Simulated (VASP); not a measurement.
# MoS2 (C2/m) in VASP: further runs

MoS2 is run at these levels: PBEsol+D3(BJ); tasks: single point.

All numbers are computed with VASP 6.6.1; they aren't measurements. Logs are shortened: lines on timing, memory, paths and dates and some standing lists are left out, and cuts for length are marked.

### 1 The cell of the first run

Symmetry: C2/m, No. 12, monoclinic system. The conventional cell has a = 5.334 Å, b = 3.080 Å, c = 17.830 Å, α = 90.00°, β = 97.16°, γ = 90.00°. Mo (site symmetry m) has 6 S at 2.40 Å and 6 Mo at 3.08 Å within 3.2 Å. Within 3.2 Å of Mo (site symmetry 2/m) lie 6 S at 2.40 Å and 6 Mo at 3.08 Å. S (site symmetry m) has 3 Mo at 2.40 Å and 9 S at 3.08 to 3.13 Å within 3.2 Å. S (site symmetry m) has 3 Mo at 2.40 Å and 7 S at 2.91 to 3.08 Å within 3.2 Å. S (site symmetry m) has 3 Mo at 2.40 Å and 9 S at 3.08 to 3.13 Å within 3.2 Å.

### 2 Single point, PBEsol+D3(BJ) (the part above a cut slid along it)

File INCAR:

```
SYSTEM = MoS2
ALGO = Normal
EDIFF = 1E-6
ENCUT = 520
GGA = PS
ISIF = 2
ISMEAR = 0
IVDW = 12
LASPH = .True.
LCHARG = .False.
LREAL = .False.
LWAVE = .False.
NBANDS = 49
NELM = 100
PREC = Accurate
SIGMA = 0.15
```

File KPOINTS:

```
k-points
0
Gamma
  14 14 3
  0 0 0
```

File POSCAR:

```
MoS2
1.0
   -1.5399048628     -2.6671934611      0.0000000000
    1.5399048628     -2.6671934611      0.0000000000
    0.0000000000     -2.2226612176     17.6911508613
Mo S
3 6
Direct
    0.2650801555      0.2650801555      0.1638076268
    0.4618798264      0.4618798264      0.4914884167
    0.6586794973      0.6586794973      0.8191692065
    0.7573000412      0.7573000412      0.5824799012
   -0.0459002879     -0.0459002879      0.9101606910
    0.5605003702      0.5605003702      0.2547991114
    0.9696599407      0.9696599407      0.0728161423
    0.1664596116      0.1664596116      0.4004969321
    0.3632592825      0.3632592825      0.7281777219
```

Potentials or basis: VASP PAW PBE potentials, release 64 (Mo_sv, S).

Started as:

```
> cat potpaw_PBE.64/Mo_sv/POTCAR potpaw_PBE.64/S/POTCAR > POTCAR
> mpirun -np 1 vasp_std > vasp.out
```

OUTCAR:

```text
SYSTEM = MoS2
   EDIFF = 1E-6
   ENCUT = 520
   GGA = PS
   ISIF = 2
   ISMEAR = 0
   IVDW = 12
   LASPH = .True.
   LREAL = .False.
   NELM = 100
   PREC = Accurate
 IVDW          = 12

 ion  position               nearest neighbor table
   1  0.265  0.265  0.164-   7 2.40   7 2.40   7 2.40   6 2.40   6 2.40   6 2.40
   2  0.462  0.462  0.491-   4 2.40   4 2.40   4 2.40   8 2.40   8 2.40   8 2.40
   3  0.659  0.659  0.819-   5 2.40   5 2.40   5 2.40   9 2.40   9 2.40   9 2.40
   4  0.757  0.757  0.582-   2 2.40   2 2.40   2 2.40
   5  0.954  0.954  0.910-   3 2.40   3 2.40   3 2.40
   6  0.561  0.561  0.255-   1 2.40   1 2.40   1 2.40
   7  0.970  0.970  0.073-   1 2.40   1 2.40   1 2.40
   8  0.166  0.166  0.400-   2 2.40   2 2.40   2 2.40
   9  0.363  0.363  0.728-   3 2.40   3 2.40   3 2.40

  LATTYP: Found a base centered monoclinic cell.
 ALAT       =     5.3343869222
 B/A-ratio  =     0.5773502692
 C/A-ratio  =     3.3425075033
 COS(beta)  =    -0.1246569129

  Lattice vectors:

 A1 = (   1.5399048628,   2.6671934611,   0.0000000000)
 A2 = (  -1.5399048628,   2.6671934611,   0.0000000000)
 A3 = (   0.0000000000,  -2.2226612176,  17.6911508613)

Analysis of symmetry for initial positions (statically):
=====================================================================
 Subroutine PRICEL returns:
 Original cell was already a primitive cell.

 Routine SETGRP: Setting up the symmetry group for a
 base centered monoclinic supercell.

 Subroutine GETGRP returns: Found  4 space group operations
 (whereof  2 operations were pure point group operations)
 out of a pool of  4 trial point group operations.

The static configuration has the point symmetry C_1h.
 The point group associated with its full space group is C_2h.

Analysis of symmetry for dynamics (positions and initial velocities):
=====================================================================
 Subroutine PRICEL returns:
 Original cell was already a primitive cell.

 Routine SETGRP: Setting up the symmetry group for a
 base centered monoclinic supercell.

 Subroutine GETGRP returns: Found  4 space group operations
 (whereof  2 operations were pure point group operations)
 out of a pool of  4 trial point group operations.

The dynamic configuration has the point symmetry C_1h.
 The point group associated with its full space group is C_2h.

 Subroutine INISYM returns: Found  4 space group operations
 (whereof  2 operations are pure point group operations),
 and found     1 'primitive' translations

----------------------------------------------------------------------------------------

                                     Primitive cell

  volume of cell :     145.3230

  direct lattice vectors                    reciprocal lattice vectors
    -1.539904863 -2.667193461  0.000000000    -0.324695384 -0.187462967 -0.023552265
     1.539904863 -2.667193461  0.000000000     0.324695384 -0.187462967 -0.023552265
     0.000000000 -2.222661218 17.691150861     0.000000000  0.000000000  0.056525435

  length of vectors
     3.079809726  3.079809726 17.830228313     0.375664964  0.375664964  0.056525435

  position of ions in fractional coordinates (direct lattice)
     0.265080156  0.265080156  0.163807627
     0.461879826  0.461879826  0.491488417
     0.658679497  0.658679497  0.819169206
     0.757300041  0.757300041  0.582479901
     0.954099712  0.954099712  0.910160691
     0.560500370  0.560500370  0.254799111
     0.969659941  0.969659941  0.072816142
     0.166459612  0.166459612  0.400496932
     0.363259283  0.363259283  0.728177722

  ion indices of the primitive-cell ions
   primitive index   ion index
                 1           1
                 2           2
                 3           3
                 4           4
                 5           5
                 6           6
                 7           7
                 8           8
                 9           9

----------------------------------------------------------------------------------------

 KPOINTS: k-points

Automatic generation of k-mesh.
 Grid dimensions read from file:
 generate k-points for:   14   14    3

 Generating k-lattice:

  Cartesian coordinates                     Fractional coordinates (reciprocal lattice)
    -0.023192527 -0.013390212 -0.001682305     0.071428571  0.000000000  0.000000000
     0.023192527 -0.013390212 -0.001682305     0.000000000  0.071428571  0.000000000
     0.000000000  0.000000000  0.018841812     0.000000000  0.000000000  0.333333333

  Length of vectors
     0.026833212  0.026833212  0.018841812

  Shift w.r.t. Gamma in fractional coordinates (k-lattice)
     0.000000000  0.000000000  0.000000000

 Subroutine IBZKPT returns following result:
 ===========================================

 Found    162 irreducible k-points:

 Following reciprocal coordinates:
            Coordinates               Weight
  0.000000  0.000000  0.000000      1.000000
  0.071429 -0.000000  0.000000      4.000000
  0.142857 -0.000000  0.000000      4.000000
  0.214286 -0.000000  0.000000      4.000000
  0.285714 -0.000000 -0.000000      4.000000
  0.357143 -0.000000  0.000000      4.000000
[... 16 lines left out ...]
  0.214286  0.142857  0.000000      4.000000
  0.285714  0.142857  0.000000      4.000000
 [... further k-points ...]
   k-points           NKPTS =    162   k-points in BZ     NKDIM =    162   number of bands    NBANDS=     49
   number of dos      NEDOS =    301   number of ions     NIONS =      9
   total plane-waves  NPLWV =  80640
   dimension x,y,z NGX =    24 NGY =   24 NGZ =  140
   dimension x,y,z NGXF=    48 NGYF=   48 NGZF=  280
   ions per type =               3   6
   NGX,Y,Z   is equivalent  to a cutoff of  12.96, 12.96, 13.05 a.u.
   NGXF,Y,Z  is equivalent  to a cutoff of  25.91, 25.91, 26.11 a.u.
 SYSTEM =  MoS2
   PREC   = accura    normal or accurate (medium, high low for compatibility)
   ISTART =      0    job   : 0-new  1-cont  2-samecut
   ICHARG =      2    charge: 1-file 2-atom 10-const
   ISPIN  =      1    spin polarized calculation?
   LNONCOLLINEAR =      F non collinear calculations
   LSORBIT =      F    spin-orbit coupling
   LASPH  =      T    aspherical Exc in radial PAW
   ENCUT  =  520.0 eV  38.22 Ry    6.18 a.u.   5.73  5.73 33.15*2*pi/ulx,y,z
   NELM   =    100;   NELMIN=  2; NELMDL= -5     # of ELM steps
   EDIFF  = 0.1E-05   stopping-criterion for ELM
   LREAL  =      F    real-space projection
   EDIFFG = 0.1E-04   stopping-criterion for IOM
   NSW    =      0    number of steps for IOM
   IBRION =     -1    ionic relax: 0-MD 1-quasi-New 2-CG
   NFREE  =      0    steps in history (QN), initial steepest desc. (CG)
   ISIF   =      2    stress and relaxation
   ISYM   =      2    0-nonsym 1-usesym 2-fastsym
   POTIM  = 0.5000    time-step for ionic-motion
   TEBEG  =    0.0;   TEEND  =   0.0 temperature during run
   PSTRESS=    0.0 pullay stress
   NELECT =      78.0000    total number of electrons
   NUPDOWN=      -1.0000    fix difference up-down
   EMIN   =  10.00;   EMAX   =-10.00  energy-range for DOS
   EFERMI =   0.00;   METHOD = LEGACY
   ISMEAR =     0;   SIGMA  =   0.15  broadening in eV -4-tet -1-fermi 0-gaus
   EFERMI_NEDOS =   21; number of points for ismear=-14 and -15
   IALGO  =     38    algorithm
   IMIX   =      4    mixing-type and parameters
     AMIX     =   0.40;   BMIX     =  1.00
     AMIX_MAG =   1.60;   BMIX_MAG =  1.00
  volume/ion in A,a.u.               =      16.15       108.97
  Fermi-wavevector in a.u.,A,eV,Ry     =   1.330439  2.514165 24.083225  1.770067
  Thomas-Fermi vector in A             =   2.459525
   LORBIT       =      0    0 simple, 1 ext, 2 COOP (PROOUT), +10 PAW based schemes
   GGA     = PS    functional components
   LHFCALC =     F    Hartree Fock is set to
   AEXX    =    0.0000 exact exchange contribution
   IVDW    =    12    specifies the selected vdW correction
   LEPSILON=     F    determine dielectric tensor
   LRPA    =     F    only Hartree local field effects (RPA)
 non-spin polarized calculation
 Gauss-broadening in eV      SIGMA  =   0.15
  energy-cutoff  :      520.00
  volume of cell :      145.32
 maximum number of plane-waves:      3944
   NGX = 11   NGY = 11   NGZ = 67

 number of electron      78.0000000 magnetization

 Free energy of the ion-electron system (eV)
  ---------------------------------------------------
  ext. energy  EPLUGINS =         0.00000000
  ---------------------------------------------------
  free energy    TOTEN  =       -67.65491171 eV

  energy without entropy =      -67.63200927  energy(sigma->0) =      -67.64346049

 E-fermi :   8.9340     XC(G=0): -11.6242

 val. band max:        8.9234368066   @ k =   0.0000   0.0000   0.0000
 cond. band min:       8.9368931681   @ k =  -0.3571   0.3571   0.0000
 fundamental gap:      0.0134563614
 Fermi energy:         8.9339714422

 k-point     1 :       0.0000    0.0000    0.0000
  band No.  band energies     occupation
      1     -52.6114      2.00000
      2     -52.6114      2.00000
      3     -52.5556      2.00000
      4     -26.8018      2.00000
      5     -26.8018      2.00000
      6     -26.7367      2.00000
[... 41 lines left out ...]
     48      12.2843      0.00000
     49      12.2964      0.00000

 k-point     2 :       0.0714   -0.0000    0.0000
  band No.  band energies     occupation
      1     -52.6085      2.00000
      2     -52.6085      2.00000
      3     -52.5528      2.00000
      4     -26.7966      2.00000
      5     -26.7965      2.00000
      6     -26.7315      2.00000
[... 41 lines left out ...]
     48      12.1743      0.00000
     49      12.2385      0.00000

 k-point     3 :       0.1429   -0.0000    0.0000
  band No.  band energies     occupation
      1     -52.6005      2.00000
      2     -52.6005      2.00000
      3     -52.5447      2.00000
      4     -26.7820      2.00000
      5     -26.7819      2.00000
      6     -26.7168      2.00000
[... 1081 lines left out ...]
     48      11.8675      0.00000
     49      11.9896      0.00000

 k-point    24 :       0.2857    0.1429    0.0000
  band No.  band energies     occupation
      1     -52.5828      2.00000
      2     -52.5828      2.00000
      3     -52.5270      2.00000
      4     -26.7846      2.00000
      5     -26.7846      2.00000
      6     -26.7497      2.00000
[... 41 lines left out ...]
     48      11.8196      0.00000
     49      12.1905      0.00000

 [... further k-points ...]

------------------------ aborting loop because EDIFF is reached ----------------------------------------

 Edisp (eV)   -3.66661

 E8    (eV) :    -2.3037

  FORCE on cell =-STRESS in cart. coord.  units (eV):
  Direction    XX          YY          ZZ          XY          YZ          ZX
  --------------------------------------------------------------------------------------
  -------------------------------------------------------------------------------------
  Total       0.04563     0.35866     0.97365     0.00000    -0.57423     0.00000
  in kB       0.50305     3.95423    10.73445     0.00000    -6.33079     0.00000
  external pressure =        5.06 kB  Pullay stress =        0.00 kB

 VOLUME and BASIS-vectors are now :
 -----------------------------------------------------------------------------
  energy-cutoff  :      520.00
  volume of cell :      145.32
      direct lattice vectors                 reciprocal lattice vectors
    -1.539904863 -2.667193461  0.000000000    -0.324695384 -0.187462967 -0.023552265
     1.539904863 -2.667193461  0.000000000     0.324695384 -0.187462967 -0.023552265
     0.000000000 -2.222661218 17.691150861     0.000000000  0.000000000  0.056525435

 POSITION                                       TOTAL-FORCE (eV/Angst)
 -----------------------------------------------------------------------------------
      0.00000     -1.77813      2.89795         0.000000     -0.069595     -0.132376
      0.00000     -3.55626      8.69500         0.000000      0.000000      0.000000
      0.00000     -5.33439     14.49205         0.000000      0.069595      0.132376
      0.00000     -5.33439     10.30474         0.000000      0.001052      0.008748
      0.00000     -7.11252     16.10179         0.000000      0.085335     -0.406370
      0.00000     -3.55626      4.50769         0.000000      0.010240      0.074115
      0.00000     -5.33439      1.28820         0.000000     -0.085335      0.406370
      0.00000     -1.77813      7.08525         0.000000     -0.001052     -0.008748
      0.00000     -3.55626     12.88230         0.000000     -0.010240     -0.074115
 -----------------------------------------------------------------------------------
    total drift:                               -0.000000      0.000013     -0.000037

  FREE ENERGIE OF THE ION-ELECTRON SYSTEM (eV)
  ---------------------------------------------------
  free  energy   TOTEN  =       -71.3215225876 eV

  energy  without entropy=      -71.2986201412  energy(sigma->0) =      -71.31007136
```

Wall time 8.4 min (1 thread of Intel Xeon 6975P-C (Granite Rapids), shared host); peak memory 0.86 GiB.

Results:

- Free energy: -71.3215 eV
- Pressure: 0.5 GPa
- Largest force: 0.415 eV/Å
- Band gap on the k mesh: zero (bands 39 and 40 overlap by 0.54 eV)
- Dispersion energy per atom: -0.407 eV

Forces in eV/Å, atoms in the order of the input:
```
Mo   0.000 -0.070 -0.132
Mo   0.000  0.000  0.000
Mo   0.000  0.070  0.132
S    0.000  0.001  0.009
S    0.000  0.085 -0.406
S    0.000  0.010  0.074
S    0.000 -0.085  0.406
S    0.000 -0.001 -0.009
S    0.000 -0.010 -0.074
```

Stress tensor (GPa, compression positive):
```
 0.05  0.00  0.00
 0.00  0.40 -0.63
 0.00 -0.63  1.07
```

Caveat: the cell differs from its parent crystal (the part above a cut slid along it); the PAW data sets were made with another functional, which shifts forces and pressure a little.

### 3 Single point, PBEsol+D3(BJ) (the part above a cut slid along it)

File INCAR:

```
SYSTEM = MoS2
ALGO = Normal
EDIFF = 1E-6
ENCUT = 520
GGA = PS
ISIF = 2
ISMEAR = 0
IVDW = 12
LASPH = .TRUE.
LCHARG = .TRUE.
LELF = .TRUE.
LREAL = .FALSE.
LVHAR = .TRUE.
LWAVE = .FALSE.
NBANDS = 49
NELM = 60
PREC = Accurate
SIGMA = 0.15
```

File KPOINTS:

```
k-points
0
G
  14 14 3
  0 0 0
```

File POSCAR:

```
MoS2
1.0
   -1.5399048628     -2.6671934611      0.0000000000
    1.5399048628     -2.6671934611      0.0000000000
    0.0000000000     -4.8898546788     17.6911508613
Mo S
3 6
Direct
    0.1831763421      0.1831763421      0.1638076268
    0.2161356181      0.2161356181      0.4914884167
    0.2490948941      0.2490948941      0.8191692065
    0.4660600905      0.4660600905      0.5824799012
   -0.5009806335     -0.5009806335      0.9101606910
    0.4331008145      0.4331008145      0.2547991114
    0.9332518696      0.9332518696      0.0728161423
   -0.0337888544     -0.0337888544      0.4004969321
   -0.0008295784     -0.0008295784      0.7281777219
```

Potentials or basis: VASP PAW PBE potentials, release 64 (Mo_sv, S).

Started as:

```
> cat potpaw_PBE.64/Mo_sv/POTCAR potpaw_PBE.64/S/POTCAR > POTCAR
> mpirun -np 1 vasp_std > vasp.out
```

Run time: 8.6 min. Hardware: 1 thread of Intel Xeon 6975P-C (Granite Rapids), shared host; peak memory 0.87 GiB.

Results (log left out):

```yaml
Free_energy: -71.4936 eV
Pressure: -0.2 GPa
Largest_force: 0.114 eV/Å
Band_gap_on_the_k_mesh: zero (bands 39 and 40 overlap by 0.56 eV)
Dispersion_energy_per_atom: -0.407 eV
```

Forces in eV/Å, atoms in the order of the input:
```
Mo   0.000 -0.042 -0.106
Mo   0.000  0.000  0.000
Mo   0.000  0.042  0.106
S    0.000  0.000  0.008
S    0.000  0.021  0.090
S    0.000  0.004  0.046
S    0.000 -0.021 -0.090
S    0.000  0.000 -0.008
S    0.000 -0.004 -0.046
```

Stress tensor (GPa, compression positive):
```
 0.00  0.00  0.00
 0.00 -0.06 -0.30
 0.00 -0.30 -0.55
```

Levels at points of the mesh, in eV from the Fermi level:
```csv
k point,band 36,band 37,band 38,band 39,band 40,band 41,band 42,band 43
"(0.00, 0.00, 0.00)",-0.71,-0.71,-0.31,-0.13,0.06,0.08,0.10,0.17
"(0.50, 0.00, 0.00)",-2.10,-1.56,-1.43,-1.13,1.63,1.63,1.66,2.00
"(0.50, 0.50, 0.00)",-2.13,-1.63,-1.30,-1.21,1.63,1.63,1.66,1.84
```

Caveat: the cell differs from its parent crystal (the part above a cut slid along it); the PAW data sets were made with another functional, which shifts forces and pressure a little.
